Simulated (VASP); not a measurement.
# BN (Fmm2) in VASP: vibrations by perturbation theory with LDA

Aim: the vibrations by perturbation theory of BN with LDA.

All numbers are computed with VASP 6.6.1; they aren't measurements. Logs are shortened: lines on timing, memory, paths and dates and some standing lists are left out, and cuts for length are marked.

## (1) The cell of the first run

The structure is orthorhombic, space group Fmm2 (No. 42). Conventional cell: a = 2.490 Å, b = 6.557 Å, c = 4.306 Å, α = 90.00°, β = 90.00°, γ = 90.00°. B (site symmetry mm2) has 3 N at 1.44 Å within 1.9 Å. Within 1.9 Å of N (site symmetry mm2) lie 3 B at 1.44 Å.

## (2) Vibrations by perturbation theory, LDA

Input file INCAR:

```
SYSTEM = BN
PREC     = Accurate       ! precision mode
ENCUT    = 600            ! plane-wave cutoff, eV
EDIFF    = 1E-8           ! SCF threshold, eV
ISMEAR   = 0              ! smearing method
SIGMA    = 0.01           ! smearing width, eV
LREAL    = .False.        ! projectors in reciprocal space
LASPH    = .True.         ! aspherical terms in the spheres
NELM     = 120            ! most SCF steps
ALGO     = Normal         ! electronic algorithm
ISIF     = 2              ! what is computed and relaxed
LWAVE    = .False.        ! write WAVECAR
LCHARG   = .False.        ! write CHGCAR
GGA      = CA             ! functional
NBANDS   = 11             ! bands
IBRION   = 8              ! ionic algorithm
NSW      = 1              ! ionic steps
LEPSILON = .True.         ! dielectric tensor by DFPT
GGA_COMPAT= .False.
```

Input file KPOINTS:

```
regular mesh
0
Gamma
  8 8 8
  0 0 0
```

Input file POSCAR:

```
BN
1.0
    0.0000000000      3.2784130323      2.1527777060
    1.2448150612      0.0000000000      2.1527777060
    1.2448150612      3.2784130323      0.0000000000
B N
1 1
Direct
    0.0001262734      0.0001262734      0.9998737266
    0.6665737166      0.6665737166      0.3334262834
```

Potentials or basis: VASP PAW LDA potentials, release 64 (B, N).

The run is started by

```bash
$ cat potpaw_LDA.64/B/POTCAR potpaw_LDA.64/N/POTCAR > POTCAR
$ mpirun -np 1 vasp_std > vasp.out
```

OUTCAR:

```text
SYSTEM = BN
   PREC = Accurate
   ENCUT = 600
   EDIFF = 1E-8
   ISMEAR = 0
   LREAL = .False.
   LASPH = .True.
   NELM = 120
   ISIF = 2
   GGA = CA
   IBRION = 8
   NSW = 1
   LEPSILON = .True.

 ion  position               nearest neighbor table
   1  0.000  0.000  1.000-   2 1.44   2 1.44   2 1.44
   2  0.667  0.667  0.333-   1 1.44   1 1.44   1 1.44

  LATTYP: Found a face centered orthorhombic cell.
 ALAT       =     2.4896301224
 B/A-ratio  =     1.7293956131
 C/A-ratio  =     2.6336546966

  Lattice vectors:

 A1 = (  -0.0000000000,   3.2784130323,   2.1527777060)
 A2 = (  -1.2448150612,   3.2784130323,   0.0000000000)
 A3 = (  -1.2448150612,   0.0000000000,   2.1527777060)

Analysis of symmetry for initial positions (statically):
=====================================================================
 Subroutine PRICEL returns:
 Original cell was already a primitive cell.

 Routine SETGRP: Setting up the symmetry group for a
 face centered orthorhombic supercell.

 Subroutine GETGRP returns: Found  4 space group operations
 (whereof  4 operations were pure point group operations)
 out of a pool of  8 trial point group operations.

The static configuration has the point symmetry C_2v.

Analysis of symmetry for dynamics (positions and initial velocities):
=====================================================================
 Subroutine PRICEL returns:
 Original cell was already a primitive cell.

 Routine SETGRP: Setting up the symmetry group for a
 face centered orthorhombic supercell.

 Subroutine GETGRP returns: Found  4 space group operations
 (whereof  4 operations were pure point group operations)
 out of a pool of  8 trial point group operations.

The dynamic configuration has the point symmetry C_2v.

 Subroutine INISYM returns: Found  4 space group operations
 (whereof  4 operations are pure point group operations),
 and found     1 'primitive' translations

----------------------------------------------------------------------------------------

                                     Primitive cell

  volume of cell :      17.5710

  direct lattice vectors                    reciprocal lattice vectors
     0.000000000  3.278413032  2.152777706    -0.401666091  0.152512815  0.232258072
     1.244815061  0.000000000  2.152777706     0.401666091 -0.152512815  0.232258072
     1.244815061  3.278413032  0.000000000     0.401666091  0.152512815 -0.232258072

  length of vectors
     3.922045877  2.486768262  3.506787212     0.488405180  0.488405180  0.488405180

  position of ions in fractional coordinates (direct lattice)
     0.000126273  0.000126273  0.999873727
     0.666573717  0.666573717  0.333426283

  ion indices of the primitive-cell ions
   primitive index   ion index
                 1           1
                 2           2

----------------------------------------------------------------------------------------

 KPOINTS: regular mesh

Automatic generation of k-mesh.
 Grid dimensions read from file:
[... 486 lines left out ...]
           0.000000     0.000000     5.096371
 ------------------------------------------------------

 Free energy of the ion-electron system (eV)
  ---------------------------------------------------
  ---------------------------------------------------
  free energy    TOTEN  =        -0.19832293 eV

  energy without entropy =       -0.19832293

------------------------ aborting loop because EDIFF is reached ----------------------------------------

--------------------------------------- Ionic step        2  -------------------------------------------

------------------------ aborting loop because EDIFF is reached ----------------------------------------

--------------------------------------- Ionic step        3  -------------------------------------------

------------------------ aborting loop because EDIFF is reached ----------------------------------------

 PIEZOELECTRIC TENSOR FIELD DIRECTION 3  (e Angst)
 -----------------------------------------------------------------------------
    -1.24911  0.00000  0.00000           ( -0.00851  0.00000  0.00000)
     0.00000 -0.03437  0.00000           (  0.00000 -0.00032  0.00000)
     0.00000  0.00000  1.27770           (  0.00000  0.00000  0.00841)

 PIEZOELECTRIC TENSOR FIELD DIRECTION 3  (C/m^2)
 -----------------------------------------------------------------------------
    -1.13898  0.00000  0.00000
     0.00000 -0.03134  0.00000
     0.00000  0.00000  1.16505

--------------------------------------- Ionic step        4  -------------------------------------------
[... 17 lines left out ...]
------------------------ aborting loop because EDIFF is reached ----------------------------------------

--------------------------------------- Ionic step        9  -------------------------------------------

 Free energy of the ion-electron system (eV)
  ---------------------------------------------------
  ---------------------------------------------------
  free energy    TOTEN  =        -0.23316329 eV

  energy without entropy =       -0.23316329

------------------------ aborting loop because EDIFF is reached ----------------------------------------

 INTERNAL STRAIN TENSOR  FOR ION    2  DIRECTION 3   (eV/Angst):
 -----------------------------------------------------------------------------
   -13.66020  0.00000  0.00000
     0.00000  0.15676  0.00000
     0.00000  0.00000 13.60704

 MACROSCOPIC STATIC DIELECTRIC TENSOR (including local field effects in DFT)
 ------------------------------------------------------
           4.905729     0.000000     0.000000
           0.000000     2.737076     0.000000
           0.000000     0.000000     4.944536
 ------------------------------------------------------

 PIEZOELECTRIC TENSOR (including local field effects)  for field in x, y, z        (e  Angst)
          XX          YY          ZZ          XY          YZ          ZX
  --------------------------------------------------------------------------------
  x     0.00000     0.00000     0.00000     0.00000     0.00000    -1.25784
  y     0.00000     0.00000     0.00000     0.00000    -0.07586     0.00000
  z    -1.24911    -0.03437     1.27770     0.00000     0.00000     0.00000

 PIEZOELECTRIC TENSOR (including local field effects)  for field in x, y, z        (C/m^2)
          XX          YY          ZZ          XY          YZ          ZX
  --------------------------------------------------------------------------------
  x     0.00000     0.00000     0.00000     0.00000     0.00000    -1.14694
  y     0.00000     0.00000     0.00000     0.00000    -0.06917     0.00000
  z    -1.13898    -0.03134     1.16505     0.00000     0.00000     0.00000

 BORN EFFECTIVE CHARGES (including local field effects) (in |e|, cummulative output)
 ---------------------------------------------------------------------------------
 ion    1
    1     2.69552     0.00000     0.00000
    2     0.00000     0.72353     0.00000
    3     0.00000     0.00000     2.69163
 ion    2
    1    -2.69552     0.00000     0.00000
    2     0.00000    -0.72353     0.00000
    3     0.00000     0.00000    -2.69163

 INTERNAL STRAIN TENSOR FOR ION    2 for displacements in x,y,z  (eV/Angst):
          X           Y           Z          XY          YZ          ZX
  --------------------------------------------------------------------------------
  x     0.00000     0.00000     0.00000     0.00000     0.00000   -13.59335
  y     0.00000     0.00000     0.00000     0.00000     0.29953     0.00000
  z   -13.66020     0.15676    13.60704     0.00000     0.00000     0.00000

 SECOND DERIVATIVES (NOT SYMMETRIZED)
 ------------------------------------
               1X          1Y          1Z          2X          2Y          2Z
  1X   -43.151687    0.000000    0.000000   43.151687    0.000000    0.000000
  1Y     0.000000  -13.043789    0.000000    0.000000   13.043789    0.000000
  1Z     0.000000    0.000000  -43.128123    0.000000    0.000000   43.128123
  2X    43.154419    0.000000    0.000000  -43.154419    0.000000    0.000000
  2Y     0.000000   13.043489    0.000000    0.000000  -13.043489    0.000000
  2Z     0.000000    0.000000   43.113919    0.000000    0.000000  -43.113919

 Eigenvectors and eigenvalues of the dynamical matrix
 ----------------------------------------------------

   1 f  =   41.578999 THz   261.248557 2PiTHz 1386.926127 cm-1   171.956847 meV
             X         Y         Z           dx          dy          dz
      1.244815  3.278413  0.000544    -0.751178    0.000000   -0.000000
      1.244815  3.278413  2.869970     0.660100   -0.000000   -0.000000
[... 21 lines left out ...]
   6 f/i=    0.003394 THz     0.021327 2PiTHz    0.113220 cm-1     0.014038 meV
             X         Y         Z           dx          dy          dz
      1.244815  3.278413  0.000544    -0.000000   -0.000000    0.660027
      1.244815  3.278413  2.869970    -0.000000   -0.000000    0.751242

--------------------------------------------------------------------------------------------------------

 MACROSCOPIC STATIC DIELECTRIC TENSOR IONIC CONTRIBUTION
 ------------------------------------------------------
           1.733972     0.000000     0.000000
           0.000000     0.413320     0.000000
           0.000000     0.000000     1.730259
 ------------------------------------------------------

 ELASTIC MODULI CONTR FROM IONIC RELAXATION (kBar)
 Direction    XX          YY          ZZ          XY          YZ          ZX
 --------------------------------------------------------------------------------
 XX        -393.3165      4.5633    391.8619      0.0000      0.0000     -0.0000
 YY           4.5633     -0.0529     -4.5464      0.0000     -0.0000      0.0000
 ZZ         391.8619     -4.5464   -390.4126      0.0000     -0.0000      0.0000
 XY           0.0000      0.0000      0.0000      0.0000      0.0000      0.0000
 YZ           0.0000     -0.0000     -0.0000      0.0000     -0.6070      0.0000
 ZX          -0.0000      0.0000      0.0000      0.0000      0.0000   -409.1995
 --------------------------------------------------------------------------------

 PIEZOELECTRIC TENSOR IONIC CONTR  for field in x, y, z        (C/m^2)
          XX          YY          ZZ          XY          YZ          ZX
  --------------------------------------------------------------------------------
  x     0.00000    -0.00000    -0.00000     0.00000    -0.00000     0.79261
  y     0.00000    -0.00000    -0.00000     0.00000    -0.01490     0.00000
  z     0.77625    -0.00901    -0.77337     0.00000    -0.00000     0.00000
```

Run time: 4.6 min. Hardware: 1 thread of Intel Xeon Platinum 8375C at 2.90GHz (Ice Lake), shared host; peak memory 0.23 GiB.

What came out:

| Item | Value |
| --- | --- |
| Electronic dielectric tensor (diagonal) | 4.91, 2.74, 4.94 |
| Born charges (mean of the diagonal) | B +2.04; N -2.04 e |
| Highest phonon frequency at Γ, LO-TO splitting left out | 1387 cm⁻¹ |

Phonon frequencies in cm⁻¹ (negative: imaginary):
| q point | frequencies |
| --- | --- |
| (0.000, 0.000, 0.000) | 0 0 0 763 1386 1387 |

Electronic dielectric tensor:
```
4.91 0.00 0.00
0.00 2.74 0.00
0.00 0.00 4.94
```

Born effective charge tensors (e):
atom 1, B
```
2.70 0.00 0.00
0.00 0.72 0.00
0.00 0.00 2.69
```
atom 2, N
```
-2.70  0.00  0.00
 0.00 -0.72  0.00
 0.00  0.00 -2.69
```

Caveat: the k points lie up to 0.38 Å⁻¹ apart.
